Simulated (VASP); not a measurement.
# B48N47 (a cell with a defect) in VASP: single point with PBEsol

Aim: the single point of B48N47 (a cell with a defect) with PBEsol.

Everything below comes from runs of VASP 6.6.1. Logs are shortened: lines on timing, memory, paths and dates and some standing lists are left out, and cuts for length are marked.

## 1. The cell of the first run

The cell holds a defect, 95 atoms: a = 7.623 Å, b = 8.802 Å, c = 8.407 Å, α = 90.00°, β = 90.00°, γ = 90.00°.

## 2. Single point, PBEsol

The input, INCAR:

```
SYSTEM = B48N47
PREC     = Accurate       ! precision mode
ENCUT    = 520            ! plane-wave cutoff, eV
EDIFF    = 1E-6           ! SCF threshold, eV
ISMEAR   = -1             ! smearing method
SIGMA    = 0.05           ! smearing width, eV
LREAL    = Auto         
LASPH    = .TRUE.         ! aspherical terms in the spheres
NELM     = 60             ! most SCF steps
ALGO     = Normal         ! electronic algorithm
ISIF     = 2              ! what is computed and relaxed
LWAVE    = .FALSE.        ! write WAVECAR
LCHARG   = .TRUE.         ! write CHGCAR
GGA      = PS             ! functional
LELF     = .TRUE.         ! ELF
LVHAR    = .TRUE.       
NELECT   = 376.0        
ISYM     = 0            
NBANDS   = 242            ! bands
```

The input, KPOINTS:

```
Automatic mesh
0
Gamma
  1 1 1
  0.25 0.25 0.25
```

The input, POSCAR:

```
B48N47
1.0
    7.6229900000      0.0000000000      0.0000000000
    0.0000000000      8.8022710000      0.0000000000
    0.0000000000      0.0000000000      8.4065820000
B N
48 47
Direct
    0.9999270000      0.1670210000      0.0017790000
    0.9999630000      0.1681630000      0.5027620000
    0.3330890000      0.1662170000      0.0012460000
    0.3327140000      0.1619180000      0.5034560000
    0.1659990000      0.4165820000      0.0008710000
    0.1658530000      0.4164840000      0.5036320000
    0.9999240000      0.6681280000      0.0004730000
    0.9998750000      0.6702690000      0.5033440000
    0.6667710000      0.1661970000      0.0012500000
    0.6672840000      0.1618880000      0.5033500000
    0.4999530000      0.4147730000      0.9931430000
    0.5000410000      0.3782410000      0.5133690000
    0.3312590000      0.6683140000      0.9929780000
    0.2949400000      0.6869290000      0.5134490000
    0.1658850000      0.9179030000      0.0010210000
    0.1627070000      0.9209000000      0.5033740000
    0.8338440000      0.4166020000      0.0008780000
    0.8338870000      0.4163460000      0.5036510000
    0.6686550000      0.6683780000      0.9930460000
    0.7043540000      0.6865800000      0.5133720000
    0.4999190000      0.9177350000      0.0007090000
    0.4998330000      0.9168440000      0.5035500000
    0.8339450000      0.9179050000      0.0010360000
    0.8371180000      0.9208210000      0.5033860000
    0.1664800000      0.0842010000      0.2503420000
    0.1655210000      0.0843120000      0.7528200000
    0.9998650000      0.3331160000      0.2511170000
    0.9998620000      0.3326070000      0.7524140000
    0.4998610000      0.0842250000      0.2505690000
    0.4998720000      0.0843410000      0.7527840000
    0.3322550000      0.3336760000      0.2488500000
    0.3297130000      0.3319480000      0.7522840000
    0.1659350000      0.5828660000      0.2482980000
    0.1640990000      0.5814310000      0.7522800000
    0.9998140000      0.8343990000      0.2497520000
    0.9998110000      0.8345520000      0.7529920000
    0.8332470000      0.0841450000      0.2503540000
    0.8341490000      0.0842770000      0.7528170000
    0.6675410000      0.3335490000      0.2489220000
    0.6700160000      0.3319150000      0.7522810000
    0.4999250000      0.5836520000      0.2023930000
    0.4999140000      0.5834870000      0.7426110000
    0.3335850000      0.8347940000      0.2486030000
    0.3333710000      0.8375970000      0.7523440000
    0.8337840000      0.5828980000      0.2482830000
    0.8355330000      0.5814430000      0.7522800000
    0.6661120000      0.8347630000      0.2485460000
    0.6663440000      0.8375610000      0.7523510000
    0.9999200000      0.1671030000      0.1889640000
    0.9999110000      0.1673640000      0.6889210000
    0.3335370000      0.1676950000      0.1886060000
    0.3327690000      0.1664710000      0.6887510000
    0.1666540000      0.4172260000      0.1887270000
    0.1663020000      0.4167940000      0.6886030000
    0.9999260000      0.6670260000      0.1880750000
    0.9998740000      0.6669420000      0.6883230000
    0.6663130000      0.1676620000      0.1886040000
    0.6670940000      0.1664250000      0.6887650000
    0.4999560000      0.4178440000      0.1873230000
    0.5000050000      0.4144200000      0.6848560000
    0.3338370000      0.6667500000      0.1874340000
    0.3308660000      0.6683680000      0.6845260000
    0.1669950000      0.9168180000      0.1884250000
    0.1660420000      0.9178470000      0.6886570000
    0.8331880000      0.4172120000      0.1887580000
    0.8335690000      0.4167820000      0.6885970000
    0.6660400000      0.6668560000      0.1871220000
    0.6689580000      0.6682690000      0.6846710000
    0.4999150000      0.9171050000      0.1884840000
    0.4998870000      0.9175330000      0.6885990000
    0.8328080000      0.9168300000      0.1883970000
    0.8337210000      0.9178170000      0.6886680000
    0.1666800000      0.0843760000      0.4383900000
    0.1663920000      0.0838810000      0.9388670000
    0.9998880000      0.3348280000      0.4389580000
    0.9998660000      0.3338960000      0.9387130000
    0.4998460000      0.0820280000      0.4389580000
    0.4998460000      0.0836140000      0.9386690000
    0.3345610000      0.3366180000      0.4371890000
    0.3327950000      0.3334250000      0.9375040000
    0.1686480000      0.5839140000      0.4371900000
    0.1661480000      0.5836660000      0.9373680000
    0.9997740000      0.8347740000      0.4388290000
    0.9998450000      0.8339510000      0.9385110000
    0.8330770000      0.0842010000      0.4383780000
    0.8333230000      0.0838730000      0.9388780000
    0.6653490000      0.3359760000      0.4372550000
    0.6669470000      0.3334150000      0.9375200000
    0.4998840000      0.5837700000      0.9308310000
    0.3351340000      0.8314870000      0.4371790000
    0.3330670000      0.8342220000      0.9373830000
    0.8307150000      0.5838710000      0.4372250000
    0.8335580000      0.5836730000      0.9373300000
    0.6643830000      0.8313470000      0.4371660000
    0.6666320000      0.8342690000      0.9373460000
```

Potentials or basis: VASP PAW PBE potentials, release 64 (B, N).

Launch:

```bash
$ cat potpaw_PBE.64/B/POTCAR potpaw_PBE.64/N/POTCAR > POTCAR
$ mpirun -np 1 vasp_std > vasp.out
```

OUTCAR:

```text
SYSTEM = B48N47
   PREC = Accurate
   ENCUT = 520
   EDIFF = 1E-6
   ISMEAR = -1
   LREAL = Auto
   LASPH = .TRUE.
   NELM = 60
   ISIF = 2
   GGA = PS
   NELECT = 376.0
   ISYM = 0

 ion  position               nearest neighbor table
   1  1.000  0.167  0.002-  74 1.56  86 1.56  76 1.56  49 1.57
   2  1.000  0.168  0.503-  75 1.56  50 1.56  73 1.57  85 1.57
   3  0.333  0.166  0.001-  74 1.55  78 1.56  80 1.57  51 1.58
   4  0.333  0.162  0.503-  73 1.54  77 1.55  52 1.56  79 1.64
   5  0.166  0.417  0.001-  76 1.55  80 1.56  82 1.56  53 1.58
   6  0.166  0.416  0.504-  75 1.55  54 1.55  79 1.57  81 1.58
   7  1.000  0.668  0.000-  84 1.55  82 1.56  93 1.56  55 1.58
   8  1.000  0.670  0.503-  83 1.55  56 1.56  81 1.59  92 1.60
   9  0.667  0.166  0.001-  86 1.55  78 1.56  88 1.57  57 1.58
  10  0.667  0.162  0.503-  85 1.54  77 1.55  58 1.56  87 1.63
  11  0.500  0.415  0.993-  88 1.53  80 1.53  89 1.58  59 1.63
  12  0.500  0.378  0.513-  79 1.46  87 1.46  60 1.48
  13  0.331  0.668  0.993-  91 1.53  82 1.54  89 1.57  61 1.63
  14  0.295  0.687  0.513-  90 1.46  81 1.47  62 1.47
  15  0.166  0.918  0.001-  74 1.55  84 1.56  91 1.57  63 1.58
  16  0.163  0.921  0.503-  73 1.54  83 1.55  64 1.56  90 1.63
  17  0.834  0.417  0.001-  76 1.55  88 1.56  93 1.56  65 1.58
[... 76 lines left out ...]
  94  0.664  0.831  0.437-  20 1.46  22 1.57  47 1.59  24 1.63
  95  0.667  0.834  0.937-  19 1.53  48 1.56  21 1.56  23 1.57

IMPORTANT INFORMATION: All symmetrisations will be switched off!
NOSYMM: (Re-)initialisation of all symmetry stuff for point group C_1.

----------------------------------------------------------------------------------------

                                     Primitive cell

  volume of cell :     564.0785

  direct lattice vectors                    reciprocal lattice vectors
     7.622990000  0.000000000  0.000000000     0.131182121  0.000000000  0.000000000
     0.000000000  8.802271000  0.000000000     0.000000000  0.113607045  0.000000000
     0.000000000  0.000000000  8.406582000     0.000000000  0.000000000  0.118954410

  length of vectors
     7.622990000  8.802271000  8.406582000     0.131182121  0.113607045  0.118954410

  position of ions in fractional coordinates (direct lattice)
     0.999927000  0.167021000  0.001779000
     0.999963000  0.168163000  0.502762000
     0.333089000  0.166217000  0.001246000
     0.332714000  0.161918000  0.503456000
     0.165999000  0.416582000  0.000871000
     0.165853000  0.416484000  0.503632000
[... 87 lines left out ...]
     0.664383000  0.831347000  0.437166000
     0.666632000  0.834269000  0.937346000

  ion indices of the primitive-cell ions
   primitive index   ion index
                 1           1
                 2           2
                 3           3
                 4           4
                 5           5
                 6           6
[... 87 lines left out ...]
                94          94
                95          95

----------------------------------------------------------------------------------------

 KPOINTS: Automatic mesh

Automatic generation of k-mesh.
 Grid dimensions read from file:
 generate k-points for:    1    1    1

 Generating k-lattice:

[... 27 lines left out ...]
   ions per type =              48  47
   NGX,Y,Z   is equivalent  to a cutoff of  13.09, 13.22, 12.66 a.u.
   NGXF,Y,Z  is equivalent  to a cutoff of  26.17, 26.44, 25.31 a.u.
 SYSTEM =  B48N47
   PREC   = accura    normal or accurate (medium, high low for compatibility)
   ISTART =      0    job   : 0-new  1-cont  2-samecut
   ICHARG =      2    charge: 1-file 2-atom 10-const
   ISPIN  =      1    spin polarized calculation?
   LNONCOLLINEAR =      F non collinear calculations
   LSORBIT =      F    spin-orbit coupling
   LASPH  =      T    aspherical Exc in radial PAW
   ENCUT  =  520.0 eV  38.22 Ry    6.18 a.u.  14.17 16.37 15.63*2*pi/ulx,y,z
   NELM   =     60;   NELMIN=  2; NELMDL= -5     # of ELM steps
   EDIFF  = 0.1E-05   stopping-criterion for ELM
   LREAL  =      T    real-space projection
   EDIFFG = 0.1E-04   stopping-criterion for IOM
   NSW    =      0    number of steps for IOM
   IBRION =     -1    ionic relax: 0-MD 1-quasi-New 2-CG
   NFREE  =      0    steps in history (QN), initial steepest desc. (CG)
   ISIF   =      2    stress and relaxation
   ISYM   =      0    0-nonsym 1-usesym 2-fastsym
   POTIM  = 0.5000    time-step for ionic-motion
   TEBEG  =    0.0;   TEEND  =   0.0 temperature during run
   PSTRESS=    0.0 pullay stress
   NELECT =     376.0000    total number of electrons
   NUPDOWN=      -1.0000    fix difference up-down
   EMIN   =  10.00;   EMAX   =-10.00  energy-range for DOS
   EFERMI =   0.00;   METHOD = LEGACY
   ISMEAR =    -1;   SIGMA  =   0.05  broadening in eV -4-tet -1-fermi 0-gaus
   EFERMI_NEDOS =   21; number of points for ismear=-14 and -15
   IALGO  =     38    algorithm
   IMIX   =      4    mixing-type and parameters
     AMIX     =   0.40;   BMIX     =  1.00
     AMIX_MAG =   1.60;   BMIX_MAG =  1.00
  volume/ion in A,a.u.               =       5.94        40.07
  Fermi-wavevector in a.u.,A,eV,Ry     =   1.430071  2.702442 27.825316  2.045103
  Thomas-Fermi vector in A             =   2.549956
   LORBIT       =      0    0 simple, 1 ext, 2 COOP (PROOUT), +10 PAW based schemes
   GGA     = PS    functional components
   LHFCALC =     F    Hartree Fock is set to
   AEXX    =    0.0000 exact exchange contribution
   IVDW    =     0    specifies the selected vdW correction
   LEPSILON=     F    determine dielectric tensor
   LRPA    =     F    only Hartree local field effects (RPA)
 non-spin polarized calculation
  energy-cutoff  :      520.00
  volume of cell :      564.08
 maximum number of plane-waves:     15183
 NGX is ok and might be reduce to    60

 number of electron     375.9999983 magnetization

 Free energy of the ion-electron system (eV)
  ---------------------------------------------------
  ext. energy  EPLUGINS =         0.00000000
  ---------------------------------------------------
  free energy    TOTEN  =      -889.73010651 eV

  energy without entropy =     -889.73010647  energy(sigma->0) =     -889.73010649

 E-fermi :   7.9916     XC(G=0): -12.8953

 val. band max:        7.0706623187   @ k =   0.2500  -0.2500  -0.2500
 cond. band min:       8.9177327271   @ k =   0.2500  -0.2500  -0.2500
 fundamental gap:      1.8470704084
 Fermi energy:         7.9916391301

 k-point     1 :       0.2500    0.2500    0.2500
  band No.  band energies     occupation
      1     -12.7468      2.00000
      2     -12.1001      2.00000
      3     -12.0260      2.00000
      4     -11.8277      2.00000
      5     -11.3248      2.00000
      6     -11.2224      2.00000
[... 801 lines left out ...]
    199      14.4956      0.00000
    200      14.5816      0.00000
 [bands above 200 left out]

------------------------ aborting loop because EDIFF is reached ----------------------------------------

  FORCE on cell =-STRESS in cart. coord.  units (eV):
  Direction    XX          YY          ZZ          XY          YZ          ZX
  --------------------------------------------------------------------------------------
  -------------------------------------------------------------------------------------
  Total      -24.0425755    -24.7394899    -24.9158656     -0.2144455     -0.1863379     -0.0367591
  in kB      -68.2892012    -70.2686781    -70.7696461     -0.6090990     -0.5292638     -0.1044084
  external PRESSURE =     -69.7758418 kB  Pullay stress =       0.0000000 kB

 VOLUME and BASIS-vectors are now :
 -----------------------------------------------------------------------------
  energy-cutoff  :      520.00
  volume of cell :      564.08
      direct lattice vectors                 reciprocal lattice vectors
     7.622990000  0.000000000  0.000000000     0.131182121  0.000000000  0.000000000
     0.000000000  8.802271000  0.000000000     0.000000000  0.113607045  0.000000000
     0.000000000  0.000000000  8.406582000     0.000000000  0.000000000  0.118954410

 POSITION                                       TOTAL-FORCE (eV/Angst)
 -----------------------------------------------------------------------------------
      7.62243      1.47016      0.01496        -0.012509      0.003377      0.002421
      7.62271      1.48022      4.22651        -0.016854     -0.006973     -0.004062
      2.53913      1.46309      0.01047        -0.008054      0.000911      0.004712
      2.53628      1.42525      4.23234        -0.021188      0.023274     -0.021464
      1.26541      3.66687      0.00732        -0.008473      0.005108      0.006770
      1.26430      3.66601      4.23382         0.002662      0.004167     -0.009030
[... 87 lines left out ...]
      5.06458      7.31774      3.67507         0.010451      0.014377     -0.011353
      5.08173      7.34346      7.87988         0.010376      0.002104      0.009618
 -----------------------------------------------------------------------------------
    total drift:                               -0.000634      0.010218     -0.005766

  FREE ENERGIE OF THE ION-ELECTRON SYSTEM (eV)
  ---------------------------------------------------
  free  energy   TOTEN  =      -889.7301065074 eV

  energy  without entropy=     -889.7301064730  energy(sigma->0) =     -889.73010649
```

Wall time 49 min (1 thread of Oxide Virtual Turin-like, shared host); peak memory 0.74 GiB.

Results:

- Free energy: -889.7301 eV
- Largest force: 0.055 eV/Å

Forces on the atoms (eV/Å):
```
B   -0.013  0.003  0.002
B   -0.017 -0.007 -0.004
B   -0.008  0.001  0.005
B   -0.021  0.023 -0.021
B   -0.008  0.005  0.007
B    0.003  0.004 -0.009
B   -0.012 -0.003  0.008
B   -0.025 -0.009 -0.011
B   -0.015  0.003  0.005
B   -0.015 -0.004  0.004
B   -0.012  0.005  0.017
B   -0.028  0.006 -0.009
B   -0.013 -0.004  0.026
B    0.027 -0.041 -0.021
B   -0.009 -0.006  0.012
B   -0.007 -0.014 -0.013
B   -0.011  0.000  0.006
B    0.005  0.008 -0.014
B   -0.015 -0.007  0.005
B   -0.006  0.033  0.003
B   -0.012 -0.004  0.006
B    0.002 -0.013 -0.011
B   -0.012 -0.002  0.005
B   -0.026 -0.020 -0.008
B    0.011 -0.002  0.005
B    0.013 -0.003 -0.001
B    0.011  0.001  0.008
B    0.009  0.002 -0.001
B    0.007 -0.006  0.000
B    0.008 -0.002 -0.002
B    0.012  0.000  0.016
B    0.014  0.001 -0.002
B    0.007  0.015  0.016
B    0.022  0.013  0.000
B    0.016 -0.004  0.009
B    0.013 -0.005 -0.001
B    0.010  0.002  0.003
B    0.011  0.002  0.001
B    0.002  0.005 -0.002
B    0.014  0.002  0.004
B    0.004  0.014  0.028
B   -0.005  0.006  0.001
B    0.006 -0.013  0.014
B    0.006 -0.011  0.001
B    0.001  0.008  0.013
B    0.009  0.004  0.001
B    0.008 -0.005  0.023
B    0.004 -0.008 -0.003
N   -0.011 -0.001 -0.005
N   -0.009 -0.003 -0.004
N   -0.009  0.001  0.000
N   -0.009 -0.003  0.003
N   -0.015 -0.008 -0.006
N   -0.015  0.001 -0.003
N   -0.013  0.001 -0.006
N   -0.006  0.004 -0.001
N   -0.008 -0.005 -0.004
N   -0.011  0.000 -0.004
N   -0.002 -0.031 -0.010
N   -0.015  0.007  0.015
N   -0.023  0.023 -0.033
N   -0.010 -0.013  0.043
N   -0.011  0.007 -0.008
N   -0.009  0.005  0.002
N   -0.006 -0.004 -0.005
N   -0.011 -0.005 -0.001
N    0.009 -0.003  0.008
N   -0.016  0.008  0.006
N   -0.014  0.007 -0.004
N   -0.006  0.005 -0.001
N   -0.009  0.000 -0.002
N   -0.004  0.004 -0.004
N    0.015  0.000  0.002
N    0.012  0.002 -0.002
N    0.003  0.005 -0.008
N    0.009 -0.004  0.000
N    0.014  0.008  0.004
N    0.013  0.003 -0.005
N   -0.007 -0.050 -0.005
N    0.007  0.000 -0.002
N    0.004 -0.001  0.002
N    0.014 -0.002 -0.007
N    0.021  0.003 -0.004
N    0.011  0.000 -0.002
N    0.015  0.015  0.002
N    0.012  0.002 -0.004
N    0.020  0.036 -0.015
N    0.016 -0.004 -0.006
N    0.006  0.001 -0.008
N    0.002  0.031 -0.014
N    0.013  0.008  0.004
N    0.030 -0.037 -0.028
N    0.016 -0.004  0.003
N    0.010  0.014 -0.011
N    0.010  0.002  0.010
```

Caveat: the cell carries a net charge on a neutralising background, which shifts energy and pressure; the cell is charged against a uniform background, so pressure and absolute levels hang on convention; the PAW data sets were made with another functional, which shifts forces and pressure a little.
